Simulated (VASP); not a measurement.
# CdSe (P6_3mc) in VASP: further runs

The runs below take CdSe through dielectric tensor, elastic constants, with revPBE+D3(BJ), PBEsol.

All numbers are computed with VASP 6.6.1; they aren't measurements. Logs are shortened: lines on timing, memory, paths and dates and some standing lists are left out, and cuts for length are marked.

## (1) The cell of the first run

It takes space group P6_3mc (No. 186, hexagonal). The conventional cell has a = 4.300 Å, b = 4.300 Å, c = 7.020 Å, α = 90.00°, β = 90.00°, γ = 120.00°. Within 3.4 Å of Cd (site symmetry 3m) lie 4 Se at 2.61 to 2.70 Å. Within 3.4 Å of Se (site symmetry 3m) lie 4 Cd at 2.61 to 2.70 Å.

## (2) Dielectric tensor, revPBE+D3(BJ)

The input, INCAR:

```
SYSTEM = CdSe
  PREC = Accurate
  ENCUT = 400
  EDIFF = 1E-8
  ISMEAR = 0
  SIGMA = 0.01
  LREAL = .FALSE.
  LASPH = .TRUE.
  NELM = 120
  ALGO = Normal
  ISIF = 2
  LWAVE = .FALSE.
  LCHARG = .FALSE.
  GGA = RE
  IVDW = 12
  LEPSILON = .TRUE.
  GGA_COMPAT = .FALSE.
```

The input, KPOINTS:

```
regular mesh
0
G
  7 7 4
  0 0 0
```

The input, POSCAR:

```
CdSe
1.0
    4.3000000000      0.0000000000      0.0000000000
   -2.1500000000      3.7239092363      0.0000000000
    0.0000000000      0.0000000000      7.0200000000
Cd Se
2 2
Direct
    0.6666666667      0.3333333333      0.5000000000
    0.3333333333      0.6666666667      0.0000000000
    0.6666666667      0.3333333333      0.8850000000
    0.3333333333      0.6666666667      0.3850000000
```

Potentials or basis: VASP PAW PBE potentials, release 64 (Cd, Se).

Run with:

```console
$ cat potpaw_PBE.64/Cd/POTCAR potpaw_PBE.64/Se/POTCAR > POTCAR
$ mpirun -np 1 vasp_std > vasp.out
```

OUTCAR:

```text
SYSTEM = CdSe
   PREC = Accurate
   ENCUT = 400
   EDIFF = 1E-8
   ISMEAR = 0
   LREAL = .FALSE.
   LASPH = .TRUE.
   NELM = 120
   ISIF = 2
   GGA = RE
   IVDW = 12
   LEPSILON = .TRUE.
 IVDW          = 12

 ion  position               nearest neighbor table
   1  0.667  0.333  0.500-   4 2.61   4 2.61   4 2.61   3 2.70
   2  0.333  0.667  0.000-   3 2.61   3 2.61   3 2.61   4 2.70
   3  0.667  0.333  0.885-   2 2.61   2 2.61   2 2.61   1 2.70
   4  0.333  0.667  0.385-   1 2.61   1 2.61   1 2.61   2 2.70

  LATTYP: Found a hexagonal cell.
 ALAT       =     4.3000000000
 C/A-ratio  =     1.6325581395

  Lattice vectors:

 A1 = (   4.3000000000,   0.0000000000,   0.0000000000)
 A2 = (  -2.1500000000,   3.7239092363,   0.0000000000)
 A3 = (   0.0000000000,   0.0000000000,   7.0200000000)

Analysis of symmetry for initial positions (statically):
=====================================================================
 Subroutine PRICEL returns:
 Original cell was already a primitive cell.

 Routine SETGRP: Setting up the symmetry group for a
 hexagonal supercell.

 Subroutine GETGRP returns: Found 12 space group operations
 (whereof  6 operations were pure point group operations)
 out of a pool of 24 trial point group operations.

The static configuration has the point symmetry C_3v.
 The point group associated with its full space group is C_6v.

Analysis of symmetry for dynamics (positions and initial velocities):
=====================================================================
 Subroutine PRICEL returns:
 Original cell was already a primitive cell.

 Routine SETGRP: Setting up the symmetry group for a
 hexagonal supercell.

 Subroutine GETGRP returns: Found 12 space group operations
 (whereof  6 operations were pure point group operations)
 out of a pool of 24 trial point group operations.

The dynamic configuration has the point symmetry C_3v.
 The point group associated with its full space group is C_6v.

 Subroutine INISYM returns: Found 12 space group operations
 (whereof  6 operations are pure point group operations),
 and found     1 'primitive' translations

----------------------------------------------------------------------------------------

                                     Primitive cell

  volume of cell :     112.4099

  direct lattice vectors                    reciprocal lattice vectors
     4.300000000  0.000000000  0.000000000     0.232558140  0.134267504  0.000000000
    -2.150000000  3.723909236  0.000000000     0.000000000  0.268535009  0.000000000
     0.000000000  0.000000000  7.020000000     0.000000000  0.000000000  0.142450142

  length of vectors
     4.300000000  4.300000000  7.020000000     0.268535009  0.268535009  0.142450142

  position of ions in fractional coordinates (direct lattice)
     0.666666667  0.333333333  0.500000000
     0.333333333  0.666666667  0.000000000
     0.666666667  0.333333333  0.885000000
     0.333333333  0.666666667  0.385000000

  ion indices of the primitive-cell ions
   primitive index   ion index
                 1           1
                 2           2
                 3           3
                 4           4

----------------------------------------------------------------------------------------

 KPOINTS: regular mesh

Automatic generation of k-mesh.
 Grid dimensions read from file:
 generate k-points for:    7    7    4

 Generating k-lattice:

  Cartesian coordinates                     Fractional coordinates (reciprocal lattice)
     0.033222591  0.019181072  0.000000000     0.142857143  0.000000000  0.000000000
     0.000000000  0.038362144  0.000000000     0.000000000  0.142857143  0.000000000
     0.000000000  0.000000000  0.035612536     0.000000000  0.000000000  0.250000000

  Length of vectors
     0.038362144  0.038362144  0.035612536

  Shift w.r.t. Gamma in fractional coordinates (k-lattice)
     0.000000000  0.000000000  0.000000000

 Subroutine IBZKPT returns following result:
 ===========================================

 Found     24 irreducible k-points:

 Following reciprocal coordinates:
            Coordinates               Weight
  0.000000  0.000000  0.000000      1.000000
  0.142857  0.000000  0.000000      6.000000
  0.285714 -0.000000  0.000000      6.000000
  0.428571 -0.000000  0.000000      6.000000
  0.142857  0.142857  0.000000      6.000000
  0.285714  0.142857  0.000000     12.000000
[... 16 lines left out ...]
  0.428571  0.142857  0.500000      6.000000
  0.285714  0.285714  0.500000      6.000000
   k-points           NKPTS =     24   k-points in BZ     NKDIM =     24   number of bands    NBANDS=     22
   number of dos      NEDOS =    301   number of ions     NIONS =      4
   total plane-waves  NPLWV =  37632
   dimension x,y,z NGX =    28 NGY =   28 NGZ =   48
   dimension x,y,z NGXF=    56 NGYF=   56 NGZF=   96
   ions per type =               2   2
   NGX,Y,Z   is equivalent  to a cutoff of  10.83, 10.83, 11.37 a.u.
   NGXF,Y,Z  is equivalent  to a cutoff of  21.65, 21.65, 22.73 a.u.
 SYSTEM =  CdSe
   PREC   = accura    normal or accurate (medium, high low for compatibility)
   ISTART =      0    job   : 0-new  1-cont  2-samecut
   ICHARG =      2    charge: 1-file 2-atom 10-const
   ISPIN  =      1    spin polarized calculation?
   LNONCOLLINEAR =      F non collinear calculations
   LSORBIT =      F    spin-orbit coupling
   LASPH  =      T    aspherical Exc in radial PAW
   ENCUT  =  400.0 eV  29.40 Ry    5.42 a.u.   7.01  7.01 11.45*2*pi/ulx,y,z
   NELM   =    120;   NELMIN=  2; NELMDL= -5     # of ELM steps
   EDIFF  = 0.1E-07   stopping-criterion for ELM
   LREAL  =      F    real-space projection
   EDIFFG = 0.1E-06   stopping-criterion for IOM
   NSW    =      0    number of steps for IOM
   IBRION =     -1    ionic relax: 0-MD 1-quasi-New 2-CG
   NFREE  =      0    steps in history (QN), initial steepest desc. (CG)
   ISIF   =      2    stress and relaxation
   ISYM   =      2    0-nonsym 1-usesym 2-fastsym
   POTIM  = 0.5000    time-step for ionic-motion
   TEBEG  =    0.0;   TEEND  =   0.0 temperature during run
   PSTRESS=    0.0 pullay stress
   NELECT =      36.0000    total number of electrons
   NUPDOWN=      -1.0000    fix difference up-down
   EMIN   =  10.00;   EMAX   =-10.00  energy-range for DOS
   EFERMI =   0.00;   METHOD = LEGACY
   ISMEAR =     0;   SIGMA  =   0.01  broadening in eV -4-tet -1-fermi 0-gaus
   EFERMI_NEDOS =   21; number of points for ismear=-14 and -15
   IALGO  =     38    algorithm
   IMIX   =      4    mixing-type and parameters
     AMIX     =   0.40;   BMIX     =  1.00
     AMIX_MAG =   1.60;   BMIX_MAG =  1.00
  volume/ion in A,a.u.               =      28.10       189.64
  Fermi-wavevector in a.u.,A,eV,Ry     =   1.120059  2.116604 17.068937  1.254531
  Thomas-Fermi vector in A             =   2.256702
   LORBIT       =      0    0 simple, 1 ext, 2 COOP (PROOUT), +10 PAW based schemes
   GGA     = RE    functional components
   LHFCALC =     F    Hartree Fock is set to
   AEXX    =    0.0000 exact exchange contribution
   IVDW    =    12    specifies the selected vdW correction
   LEPSILON=     T    determine dielectric tensor
   LRPA    =     F    only Hartree local field effects (RPA)
 non-spin polarized calculation
 Gauss-broadening in eV      SIGMA  =   0.01
  energy-cutoff  :      400.00
  volume of cell :      112.41
 maximum number of plane-waves:      2053
 NGX is ok and might be reduce to    28
   NGX = 13   NGY = 13   NGZ = 23

--------------------------------------- Ionic step        1  -------------------------------------------

 number of electron      35.9999993 magnetization

 E-fermi :   1.1200     XC(G=0):  -8.7066

 val. band max:        1.0264906450   @ k =   0.0000   0.0000   0.0000
 cond. band min:       1.8558052072   @ k =   0.0000   0.0000   0.0000
 fundamental gap:      0.8293145622
 Fermi energy:         1.1199990222

 k-point     1 :       0.0000    0.0000    0.0000
  band No.  band energies     occupation
      1     -11.5342      2.00000
      2     -11.1724      2.00000
      3      -6.9098      2.00000
      4      -6.9098      2.00000
      5      -6.8540      2.00000
      6      -6.8540      2.00000
[... 589 lines left out ...]
     21       6.8951      0.00000
     22       6.8951      0.00000

  FORCE on cell =-STRESS in cart. coord.  units (eV):
  Direction    XX          YY          ZZ          XY          YZ          ZX
  --------------------------------------------------------------------------------------
  -------------------------------------------------------------------------------------
  Total       0.70989     0.70989    -0.81633     0.00000     0.00000     0.00000
  in kB      10.11804    10.11804   -11.63511     0.00000     0.00000     0.00000
  external pressure =        2.87 kB  Pullay stress =        0.00 kB

 VOLUME and BASIS-vectors are now :
 -----------------------------------------------------------------------------
  energy-cutoff  :      400.00
  volume of cell :      112.41
      direct lattice vectors                 reciprocal lattice vectors
     4.300000000  0.000000000  0.000000000     0.232558140  0.134267504  0.000000000
    -2.150000000  3.723909236  0.000000000     0.000000000  0.268535009  0.000000000
     0.000000000  0.000000000  7.020000000     0.000000000  0.000000000  0.142450142

 POSITION                                       TOTAL-FORCE (eV/Angst)
 -----------------------------------------------------------------------------------
      2.15000      1.24130      3.51000        -0.000000      0.000000      0.298343
     -0.00000      2.48261      0.00000         0.000000     -0.000000      0.298343
      2.15000      1.24130      6.21270        -0.000000      0.000000     -0.298343
     -0.00000      2.48261      2.70270         0.000000     -0.000000     -0.298343
 -----------------------------------------------------------------------------------
    total drift:                               -0.000000     -0.000000      0.000127

  FREE ENERGIE OF THE ION-ELECTRON SYSTEM (eV)
  ---------------------------------------------------
  free  energy   TOTEN  =       -12.1634642355 eV

  energy  without entropy=      -12.1634642355  energy(sigma->0) =      -12.16346424

 HEAD OF MICROSCOPIC STATIC DIELECTRIC TENSOR (INDEPENDENT PARTICLE, excluding Hartree and local field effects)
 ------------------------------------------------------
           9.125989     0.000000     0.000000
           0.000000     9.125989    -0.000000
           0.000000     0.000000     9.042185
 ------------------------------------------------------

 Free energy of the ion-electron system (eV)
  ---------------------------------------------------
  ---------------------------------------------------
  free energy    TOTEN  =        -2.64473004 eV

  energy without entropy =       -2.64473004

------------------------ aborting loop because EDIFF is reached ----------------------------------------

 Edisp (eV)   -2.44882

 E8    (eV) :    -1.6997
[... 7 lines left out ...]
 E8    (eV) :    -1.6997

--------------------------------------- Ionic step        3  -------------------------------------------

 Free energy of the ion-electron system (eV)
  ---------------------------------------------------
  ---------------------------------------------------
  free energy    TOTEN  =        -2.63210686 eV

  energy without entropy =       -2.63210686

------------------------ aborting loop because EDIFF is reached ----------------------------------------

 Edisp (eV)   -2.44882

 E8    (eV) :    -1.6997

 PIEZOELECTRIC TENSOR FIELD DIRECTION 3  (e Angst)
 -----------------------------------------------------------------------------
     2.43293  0.00000  0.00000           ( -0.03020  0.00000  0.00000)
     0.00000  2.43293 -0.00000           (  0.00000 -0.03020  0.00000)
     0.00000 -0.00000 -5.54699           (  0.00000  0.00000  0.07421)

 PIEZOELECTRIC TENSOR FIELD DIRECTION 3  (C/m^2)
 -----------------------------------------------------------------------------
     0.34676  0.00000  0.00000
     0.00000  0.34676 -0.00000
     0.00000 -0.00000 -0.79061

 MACROSCOPIC STATIC DIELECTRIC TENSOR (including local field effects in DFT)
 ------------------------------------------------------
           8.851189    -0.000000     0.000000
           0.000000     8.851189     0.000000
           0.000000     0.000000     8.797611
 ------------------------------------------------------

 PIEZOELECTRIC TENSOR (including local field effects)  for field in x, y, z        (e  Angst)
          XX          YY          ZZ          XY          YZ          ZX
  --------------------------------------------------------------------------------
  x     0.00000    -0.00000     0.00000     0.00000     0.00000     2.46707
  y     0.00000    -0.00000     0.00000     0.00000     2.46707     0.00000
  z     2.43293     2.43293    -5.54699     0.00000     0.00000     0.00000

 PIEZOELECTRIC TENSOR (including local field effects)  for field in x, y, z        (C/m^2)
          XX          YY          ZZ          XY          YZ          ZX
  --------------------------------------------------------------------------------
  x     0.00000    -0.00000     0.00000     0.00000     0.00000     0.35163
  y     0.00000    -0.00000     0.00000     0.00000     0.35163     0.00000
  z     0.34676     0.34676    -0.79061     0.00000     0.00000     0.00000

 BORN EFFECTIVE CHARGES (including local field effects) (in |e|, cummulative output)
 ---------------------------------------------------------------------------------
 ion    1
    1     2.24015     0.00000     0.00000
    2     0.00000     2.24015     0.00000
    3     0.00000     0.00000     2.30991
 ion    2
    1     2.24015     0.00000     0.00000
    2    -0.00000     2.24015     0.00000
    3     0.00000     0.00000     2.30991
 ion    3
    1    -2.24015     0.00000     0.00000
    2     0.00000    -2.24015     0.00000
    3     0.00000     0.00000    -2.30991
 ion    4
    1    -2.24015    -0.00000     0.00000
    2     0.00000    -2.24015     0.00000
    3     0.00000     0.00000    -2.30991
```

Run time: 4.8 min. Hardware: 1 thread of Intel Xeon 6975P-C (Granite Rapids), shared host; peak memory 0.4 GiB.

What came out:

```yaml
Band_gap_on_the_k_mesh: 0.83 eV
Electronic_dielectric_tensor_diagonal: 8.85, 8.85, 8.80
Born_charges_mean_of_the_diagonal: Cd +2.26; Se -2.26 e
Dispersion_energy_per_atom: -0.612 eV
```

Levels at points of the mesh, in eV from the valence-band top:
| k point | band 16 | band 17 | band 18 | band 19 | band 20 | band 21 |
| --- | --- | --- | --- | --- | --- | --- |
| (0.00, 0.00, 0.00) | -0.01 | 0.00 | 0.00 | 0.83 | 2.21 | 5.94 |
| (0.00, 0.00, 0.50) | -0.37 | -0.37 | -0.37 | 2.43 | 2.43 | 5.93 |

Electronic dielectric tensor:
```
8.85 0.00 0.00
0.00 8.85 0.00
0.00 0.00 8.80
```

Born effective charge tensors (e):
atom 1, Cd
```
2.24 0.00 0.00
0.00 2.24 0.00
0.00 0.00 2.31
```
atom 2, Cd
```
2.24 0.00 0.00
0.00 2.24 0.00
0.00 0.00 2.31
```
atom 3, Se
```
-2.24  0.00  0.00
 0.00 -2.24  0.00
 0.00  0.00 -2.31
```
atom 4, Se
```
-2.24  0.00  0.00
 0.00 -2.24  0.00
 0.00  0.00 -2.31
```

Caveat: three body term missing; the PAW data sets were made with another functional, which shifts forces and pressure a little.

## (3) Elastic constants, PBEsol

The input, INCAR:

```
SYSTEM = CdSe
  PREC = Accurate
  ENCUT = 600
  EDIFF = 1E-8
  ISMEAR = 0
  SIGMA = 0.01
  LREAL = .FALSE.
  LASPH = .TRUE.
  NELM = 100
  ALGO = Normal
  ISIF = 3
  LWAVE = .FALSE.
  LCHARG = .FALSE.
  GGA = PS
  NBANDS = 26
  IBRION = 6
  NFREE = 2
  POTIM = 0.015
  NSW = 1
```

The input, KPOINTS:

```
regular mesh
0
G
  5 5 3
  0 0 0
```

POSCAR is that of step 2.

Potentials or basis: VASP PAW PBE potentials, release 64 (Cd, Se).

Run with:

```console
$ cat potpaw_PBE.64/Cd/POTCAR potpaw_PBE.64/Se/POTCAR > POTCAR
$ mpirun -np 1 vasp_std > vasp.out
```

It took 9.5 min on 1 thread of AMD EPYC 9R45 (Zen 5), shared host; peak memory 0.4 GiB.

Results (log left out):

| Quantity | Value |
| --- | --- |
| Elastic constants C11, C12, C44 | 77, 49, 13 GPa |
| Voigt bulk modulus | 53 GPa |
| Highest phonon frequency at Γ, LO-TO splitting left out | 184 cm⁻¹ |

Phonon frequencies in cm⁻¹ (negative: imaginary):
| q point | frequencies |
| --- | --- |
| (0.000, 0.000, 0.000) | 0 0 0 37 37 114 145 168 183 183 184 184 |

Elastic tensor in Voigt notation (GPa, in the Cartesian axes of the cell as first typed):
```
77 49 39  0  0  0
49 77 39  0  0  0
39 39 73  0  0  0
 0  0  0 13  0  0
 0  0  0  0 13  0
 0  0  0  0  0 14
```

Clamped-ion elastic tensor (GPa):
```
114  37  23   0   0   0
 37 114  23   0   0   0
 23  23  93   0   0   0
  0   0   0  21   0   0
  0   0   0   0  21   0
  0   0   0   0   0  38
```

Pressure term: the pressures along x, y and z are 1.1, 1.1 and −0.83 GPa, from the first "in kB" line of OUTCAR. That line isn't among those quoted here. With IBRION = 6, VASP's tables follow a convention in which the nine constants of the upper-left block (C11, C12, …, C33) lack the cell's pressure, while stability, moduli and sound speeds follow from the slopes of stress against strain, which include it. So each of those nine had the mean of the pressures along its two axes added, and the others, such as C44, are unchanged. For a stress that isn't hydrostatic this is approximate, and the constants may still be off by about 2 GPa. That makes C11 77 GPa in place of 76.

Caveat: the PAW data sets were made with another functional, which shifts forces and pressure a little.
